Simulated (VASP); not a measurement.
# SiC (F-43m) in VASP: further runs

Runs on SiC. Level: LDA. Tasks: single point.

All numbers are computed with VASP 6.6.1; they aren't measurements. Logs are shortened: lines on timing, memory, paths and dates and some standing lists are left out, and cuts for length are marked.

**1. The cell of the first run**

It takes space group F-43m (No. 216, cubic). The conventional cell has a = 4.329 Å, b = 4.329 Å, c = 4.329 Å, α = 90.00°, β = 90.00°, γ = 90.00°. Within 2.5 Å of Si (site symmetry -43m) lie 4 C at 1.87 Å. C (site symmetry -43m) has 4 Si at 1.87 Å within 2.5 Å.

**2. Single point, LDA**

The input, INCAR:

```
ALGO     = Normal         # electronic algorithm
EDIFF    = 1E-6           # SCF threshold, eV
ENCUT    = 600            # plane-wave cutoff, eV
GGA_COMPAT= F            
ISIF     = 2              # what is computed and relaxed
ISMEAR   = 0              # smearing method
LASPH    = T              # aspherical terms in the spheres
LCHARG   = T              # write CHGCAR
LELF     = T              # ELF
LREAL    = F              # projectors in reciprocal space
LVHAR    = T            
LWAVE    = F              # write WAVECAR
NBANDS   = 16             # bands
NELM     = 120            # most SCF steps
PREC     = Accurate       # precision mode
SIGMA    = 0.02           # smearing width, eV
```

The input, KPOINTS:

```
k-points
0
Gamma
  10 6 10
```

The input, POSCAR:

```
SiC
1.0
    3.0611126101      0.0000000000      0.0000000000
    0.0000000000      4.3290669213      0.0000000000
    0.0000000000      0.0000000000      3.0611126101
Si C
2 2
Direct
    0.0000000000      0.0000000000      0.0000000000
    0.5000000000      0.5000000000      0.5000023000
    0.5000000000      0.2500000000      0.0000000000
    1.0000000000      0.7500000000      0.5000023000
```

Potentials or basis: VASP PAW LDA potentials, release 64 (Si, C).

Started as:

```
$ cat potpaw_LDA.64/Si/POTCAR potpaw_LDA.64/C/POTCAR > POTCAR
$ mpirun -np 1 vasp_std > vasp.out
```

OUTCAR:

```text
EDIFF = 1E-6
   ENCUT = 600
   ISIF = 2
   ISMEAR = 0
   LASPH = T
   LREAL = F
   NELM = 120
   PREC = Accurate

 ion  position               nearest neighbor table
   1  0.000  0.000  0.000-   4 1.87   3 1.87   3 1.87   4 1.87   2 3.06   2 3.06   2 3.06   2 3.06
                             2 3.06   2 3.06   2 3.06   2 3.06
   2  0.500  0.500  0.500-   3 1.87   4 1.87   4 1.87   3 1.87   1 3.06   1 3.06   1 3.06   1 3.06
                             1 3.06   1 3.06   1 3.06   1 3.06
   3  0.500  0.250  0.000-   2 1.87   1 1.87   1 1.87   2 1.87
   4  0.000  0.750  0.500-   1 1.87   2 1.87   2 1.87   1 1.87

  LATTYP: Found a simple tetragonal cell.
 ALAT       =     3.0611126101
 C/A-ratio  =     1.4142135467

  Lattice vectors:

 A1 = (  -3.0611126101,   0.0000000000,   0.0000000000)
 A2 = (   0.0000000000,   0.0000000000,   3.0611126101)
 A3 = (   0.0000000000,   4.3290669213,   0.0000000000)

Analysis of symmetry for initial positions (statically):
=====================================================================
 Subroutine PRICEL returns following result:

  LATTYP: Found a face centered cubic cell.
 ALAT       =     4.3290619668

  Lattice vectors:

 A1 = (  -1.5305563051,   2.1645334607,   1.5305492645)
 A2 = (  -0.0000000000,   0.0000000000,   3.0611126101)
 A3 = (   1.5305563050,   2.1645334606,   1.5305633456)

   2 primitive cells build up your supercell.

 Routine SETGRP: Setting up the symmetry group for a
 simple tetragonal supercell.

 Subroutine GETGRP returns: Found  8 space group operations
 (whereof  8 operations were pure point group operations)
 out of a pool of 16 trial point group operations.

The static configuration has the point symmetry D_2d.

Analysis of symmetry for dynamics (positions and initial velocities):
=====================================================================
 Subroutine PRICEL returns following result:

  LATTYP: Found a face centered cubic cell.
 ALAT       =     4.3290619668

  Lattice vectors:

 A1 = (  -1.5305563051,   2.1645334607,   1.5305492645)
 A2 = (  -0.0000000000,   0.0000000000,   3.0611126101)
 A3 = (   1.5305563050,   2.1645334606,   1.5305633456)

   2 primitive cells build up your supercell.

 Routine SETGRP: Setting up the symmetry group for a
 simple tetragonal supercell.

 Subroutine GETGRP returns: Found  8 space group operations
 (whereof  8 operations were pure point group operations)
 out of a pool of 16 trial point group operations.

The dynamic configuration has the point symmetry D_2d.

 Subroutine INISYM returns: Found  8 space group operations
 (whereof  8 operations are pure point group operations),
 and found     2 'primitive' translations

----------------------------------------------------------------------------------------

                                     Primitive cell

  volume of cell :      20.2826

  direct lattice vectors                    reciprocal lattice vectors
    -1.530556305  2.164533461  1.530549264    -0.326678606  0.230996660 -0.000000000
    -0.000000000  0.000000000  3.061112610    -0.000001503 -0.230996660  0.326678606
     1.530556305  2.164533461  1.530563346     0.326678606  0.230996660  0.000000000

  length of vectors
     3.061109073  3.061112610  3.061116113     0.400097949  0.400097949  0.400097949

  position of ions in fractional coordinates (direct lattice)
     0.000000000  0.000000000  0.000000000
     0.750000000  0.750002300  0.750000000

  ion indices of the primitive-cell ions
   primitive index   ion index
                 1           1
                 2           4

----------------------------------------------------------------------------------------

 KPOINTS: k-points

Automatic generation of k-mesh.
 Grid dimensions read from file:
 generate k-points for:   10    6   10

 Generating k-lattice:

  Cartesian coordinates                     Fractional coordinates (reciprocal lattice)
     0.032667861  0.000000000  0.000000000     0.100000000  0.000000000  0.000000000
     0.000000000  0.038499443  0.000000000     0.000000000  0.166666667  0.000000000
     0.000000000  0.000000000  0.032667861     0.000000000  0.000000000  0.100000000

  Length of vectors
     0.032667861  0.038499443  0.032667861

  Shift w.r.t. Gamma in fractional coordinates (k-lattice)
     0.000000000  0.000000000  0.000000000

 Subroutine IBZKPT returns following result:
 ===========================================

 Found     84 irreducible k-points:

 Following reciprocal coordinates:
            Coordinates               Weight
  0.000000  0.000000  0.000000      1.000000
  0.100000  0.000000  0.000000      4.000000
  0.200000  0.000000  0.000000      4.000000
  0.300000  0.000000  0.000000      4.000000
  0.400000  0.000000  0.000000      4.000000
  0.500000  0.000000  0.000000      2.000000
[... 16 lines left out ...]
  0.400000  0.500000  0.000000      4.000000
  0.500000  0.500000  0.000000      2.000000
 [... further k-points ...]
   k-points           NKPTS =     84   k-points in BZ     NKDIM =     84   number of bands    NBANDS=     16
   number of dos      NEDOS =    301   number of ions     NIONS =      4
   total plane-waves  NPLWV =  20736
   dimension x,y,z NGX =    24 NGY =   36 NGZ =   24
   dimension x,y,z NGXF=    48 NGYF=   72 NGZF=   48
   ions per type =               2   2
   NGX,Y,Z   is equivalent  to a cutoff of  13.03, 13.82, 13.03 a.u.
   NGXF,Y,Z  is equivalent  to a cutoff of  26.07, 27.65, 26.07 a.u.
 SYSTEM =  unknown system
   PREC   = accura    normal or accurate (medium, high low for compatibility)
   ISTART =      0    job   : 0-new  1-cont  2-samecut
   ICHARG =      2    charge: 1-file 2-atom 10-const
   ISPIN  =      1    spin polarized calculation?
   LNONCOLLINEAR =      F non collinear calculations
   LSORBIT =      F    spin-orbit coupling
   LASPH  =      T    aspherical Exc in radial PAW
   ENCUT  =  600.0 eV  44.10 Ry    6.64 a.u.   6.11  8.65  6.11*2*pi/ulx,y,z
   NELM   =    120;   NELMIN=  2; NELMDL= -5     # of ELM steps
   EDIFF  = 0.1E-05   stopping-criterion for ELM
   LREAL  =      F    real-space projection
   EDIFFG = 0.1E-04   stopping-criterion for IOM
   NSW    =      0    number of steps for IOM
   IBRION =     -1    ionic relax: 0-MD 1-quasi-New 2-CG
   NFREE  =      0    steps in history (QN), initial steepest desc. (CG)
   ISIF   =      2    stress and relaxation
   ISYM   =      2    0-nonsym 1-usesym 2-fastsym
   POTIM  = 0.5000    time-step for ionic-motion
   TEBEG  =    0.0;   TEEND  =   0.0 temperature during run
   PSTRESS=    0.0 pullay stress
   NELECT =      16.0000    total number of electrons
   NUPDOWN=      -1.0000    fix difference up-down
   EMIN   =  10.00;   EMAX   =-10.00  energy-range for DOS
   EFERMI =   0.00;   METHOD = LEGACY
   ISMEAR =     0;   SIGMA  =   0.02  broadening in eV -4-tet -1-fermi 0-gaus
   EFERMI_NEDOS =   21; number of points for ismear=-14 and -15
   IALGO  =     38    algorithm
   IMIX   =      4    mixing-type and parameters
     AMIX     =   0.40;   BMIX     =  1.00
     AMIX_MAG =   1.60;   BMIX_MAG =  1.00
  volume/ion in A,a.u.               =      10.14        68.44
  Fermi-wavevector in a.u.,A,eV,Ry     =   1.200597  2.268799 19.611883  1.441433
  Thomas-Fermi vector in A             =   2.336428
   LORBIT       =      0    0 simple, 1 ext, 2 COOP (PROOUT), +10 PAW based schemes
   GGA     = CA    functional components
   LHFCALC =     F    Hartree Fock is set to
   AEXX    =    0.0000 exact exchange contribution
   IVDW    =     0    specifies the selected vdW correction
   LEPSILON=     F    determine dielectric tensor
   LRPA    =     F    only Hartree local field effects (RPA)
 non-spin polarized calculation
 Gauss-broadening in eV      SIGMA  =   0.02
  energy-cutoff  :      600.00
  volume of cell :       40.57
 maximum number of plane-waves:      1400
   NGX = 13   NGY = 17   NGZ = 13

 number of electron      15.9999999 magnetization

 Free energy of the ion-electron system (eV)
  ---------------------------------------------------
  ext. energy  EPLUGINS =         0.00000000
  ---------------------------------------------------
  free energy    TOTEN  =       -33.28946150 eV

  energy without entropy =      -33.28946150  energy(sigma->0) =      -33.28946150

 E-fermi :   8.4187     XC(G=0): -11.6417

 val. band max:        8.2905765786   @ k =   0.0000   0.0000   0.0000
 cond. band min:       9.5776571105   @ k =   0.0000   0.0000   0.0000
 fundamental gap:      1.2870805320
 Fermi energy:         8.4186850770

 k-point     1 :       0.0000    0.0000    0.0000
  band No.  band energies     occupation
      1      -7.1824      2.00000
      2      -1.9858      2.00000
      3       0.4141      2.00000
      4       5.0583      2.00000
      5       5.0583      2.00000
      6       8.2906      2.00000
[... 8 lines left out ...]
     15      22.3486      0.00000
     16      22.3488      0.00000

 k-point     2 :       0.1000    0.0000    0.0000
  band No.  band energies     occupation
      1      -7.0496      2.00000
      2      -1.9462      2.00000
      3       0.5211      2.00000
      4       4.3067      2.00000
      5       5.1580      2.00000
      6       7.6858      2.00000
[... 8 lines left out ...]
     15      21.8932      0.00000
     16      22.0226      0.00000

 k-point     3 :       0.2000    0.0000    0.0000
  band No.  band energies     occupation
      1      -6.6540      2.00000
      2      -1.9094      2.00000
      3       0.8038      2.00000
      4       3.0498      2.00000
      5       5.4494      2.00000
      6       6.3570      2.00000
[... 8 lines left out ...]
     15      20.4234      0.00000
     16      20.8095      0.00000
[... 362 lines left out ...]
 k-point    23 :       0.4000    0.5000    0.0000
  band No.  band energies     occupation
      1      -3.8500      2.00000
      2      -3.8500      2.00000
      3       0.2049      2.00000
      4       0.2049      2.00000
      5       7.1178      2.00000
      6       7.1178      2.00000
[... 8 lines left out ...]
     15      18.5520      0.00000
     16      18.5520      0.00000

 k-point    24 :       0.5000    0.5000    0.0000
  band No.  band energies     occupation
      1      -3.4881      2.00000
      2      -3.4881      2.00000
      3      -0.3759      2.00000
      4      -0.3759      2.00000
      5       7.2314      2.00000
      6       7.2314      2.00000
[... 8 lines left out ...]
     15      18.3201      0.00000
     16      18.3201      0.00000

 [... further k-points ...]

------------------------ aborting loop because EDIFF is reached ----------------------------------------

  FORCE on cell =-STRESS in cart. coord.  units (eV):
  Direction    XX          YY          ZZ          XY          YZ          ZX
  --------------------------------------------------------------------------------------
  -------------------------------------------------------------------------------------
  Total        0.0540750      0.0529838      0.0540750      0.0000000     -0.0000000      0.0000000
  in kB        2.1357679      2.0926720      2.1357679      0.0000000     -0.0000000      0.0000000
  external PRESSURE =       2.1214026 kB  Pullay stress =       0.0000000 kB

 VOLUME and BASIS-vectors are now :
 -----------------------------------------------------------------------------
  energy-cutoff  :      600.00
  volume of cell :       40.57
      direct lattice vectors                 reciprocal lattice vectors
     3.061112610  0.000000000  0.000000000     0.326678606  0.000000000  0.000000000
     0.000000000  4.329066921  0.000000000     0.000000000  0.230996660  0.000000000
     0.000000000  0.000000000  3.061112610     0.000000000  0.000000000  0.326678606

 POSITION                                       TOTAL-FORCE (eV/Angst)
 -----------------------------------------------------------------------------------
      0.00000      0.00000      0.00000         0.000000      0.000000      0.000000
      1.53056      2.16453      1.53056         0.000000      0.000000      0.000000
      1.53056      1.08227      0.00000         0.000000     -0.000000     -0.000000
      0.00000      3.24680      1.53056         0.000000     -0.000000     -0.000000
 -----------------------------------------------------------------------------------
    total drift:                                0.000000      0.000000     -0.002214

  FREE ENERGIE OF THE ION-ELECTRON SYSTEM (eV)
  ---------------------------------------------------
  free  energy   TOTEN  =       -33.2894615015 eV

  energy  without entropy=      -33.2894615015  energy(sigma->0) =      -33.28946150
```

Wall time 35 s (1 thread of Intel Xeon (Emerald Rapids), shared host); peak memory 0.17 GiB.

Results:

| Property | Result |
| --- | --- |
| Free energy | -33.2895 eV |
| Pressure | 0.2 GPa |
| Band gap on the k mesh | 1.29 eV |

Levels at points of the mesh, in eV from the valence-band top:
| k point | band 6 | band 7 | band 8 | band 9 | band 10 | band 11 |
| --- | --- | --- | --- | --- | --- | --- |
| (0.00, 0.00, 0.00) | 0.00 | 0.00 | 0.00 | 1.29 | 4.26 | 6.53 |
| (0.50, 0.00, 0.00) | -4.42 | -1.19 | -1.19 | 5.50 | 5.50 | 8.85 |
| (0.00, 0.50, 0.00) | -1.96 | -1.96 | -1.96 | 4.03 | 4.03 | 6.33 |
| (0.50, 0.50, 0.00) | -1.06 | -1.06 | -1.06 | 5.57 | 5.57 | 7.21 |
| (0.50, 0.00, 0.50) | -3.23 | -3.23 | -3.23 | 1.29 | 1.29 | 4.26 |
| (0.50, 0.50, 0.50) | -5.11 | -4.79 | -4.79 | 5.16 | 5.16 | 9.53 |

A k mesh can miss the band edges.

(Continued in part 2 of 2.)
